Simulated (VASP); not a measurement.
The system is BiMo (rocksalt type).

```
Mo Bi
1.0
     0.00000    2.88191    2.88191
     2.88191    0.00000    2.88191
     2.88191    2.88191    0.00000
Mo Bi
1 1
Direct
  0.00000 0.00000 0.00000
  0.50000 0.50000 0.50000
```

Base run:

- Program: VASP 6.6.1
- Functional: LDA
- Potentials or basis: VASP PAW LDA potentials, release 64 (Mo_sv, Bi_d)
- Cutoff: 500 eV
- k mesh: 12 × 12 × 12
- Occupations: fermi-dirac, width 0.05 eV
- Spin: no spin polarisation

Its results: band gap on the k mesh zero (an odd number of electrons rules out a gap without spin polarisation); pressure -10.0 GPa.

The run is repeated on the same cell with these changes: functional from LDA to PBEsol; potentials or basis from VASP PAW LDA potentials, release 64 (Mo_sv, Bi_d) to VASP PAW PBE potentials, release 64 (Mo_sv, Bi_d). What comes out?

Band gap on the k mesh zero (an odd number of electrons rules out a gap without spin polarisation); pressure -8.0 GPa.

Caveats: the cell stands under tension; spin-orbit coupling is left out, which moves the levels of the heavy elements; the PAW data sets were made with another functional, which shifts forces and pressure a little (at least some runs).

Wall times with 2 atoms in the input: LDA single point, 37 s on one MPI rank of Intel Xeon 8481C; PBEsol single point, 39 s on one MPI rank of Intel Xeon (Emerald Rapids). Launch command: `mpirun -np 1 vasp_std > vasp.out`. This isn't a like-for-like benchmark. The hosts were shared with other jobs.
